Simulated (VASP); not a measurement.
# SiF5: single point with PBE

The system is SiF5.

```
Si F
1.0
     4.15976    0.00000    0.00000
    -2.07988    3.60246    0.00000
     0.00000    0.00000    5.46861
Si F
1 5
Direct
  0.00000 0.00000 0.00000
  0.50000 0.00000 0.00000
  0.00000 0.50000 0.00000
  0.50000 0.50000 0.00000
  0.33333 0.66667 0.50000
  0.66667 0.33333 0.50000
```

The cell was generated, and may not be a known phase.

```json
{
  "Program": "VASP 6.6.1",
  "Task": "single point",
  "Functional": "PBE",
  "Potentials or basis": "VASP PAW PBE potentials, release 64 (Si, F)",
  "Cutoff": "600 eV",
  "k mesh": "4 × 4 × 3",
  "Occupations": "gaussian, width 0.2 eV",
  "Spin": "no spin polarisation",
  "Dipole correction": "no",
  "Further INCAR settings": "ALGO = Normal; EDIFF = 1e-06; NBANDS = 28"
}
```

| Quantity | Value |
| --- | --- |
| Pressure | -0.5 GPa |
| Band gap on the k mesh | zero (an odd number of electrons rules out a gap without spin polarisation) |

Stress tensor (GPa, compression positive):
```
-0.76  0.00  0.00
 0.00 -0.76  0.00
 0.00  0.00  0.08
```

Levels at points of the mesh, in eV from the Fermi level:
```tsv
k point	band 17	band 18	band 19	band 20	band 21	band 22
(0.00, 0.00, 0.00)	-0.31	-0.20	-0.20	0.08	0.08	3.71
(0.50, 0.00, 0.00)	-0.49	-0.48	-0.14	0.14	0.64	2.79
```

Run time: 52 s on 1 thread of Intel Xeon 8481C, on a shared host, peak memory 0.23 GiB.

Caveat: the k points lie up to 0.44 Å⁻¹ apart, too coarse for converged energies and pressures of a metal; an odd number of electrons without spin polarisation forces a metal; a magnetic or distorted state may lie lower.
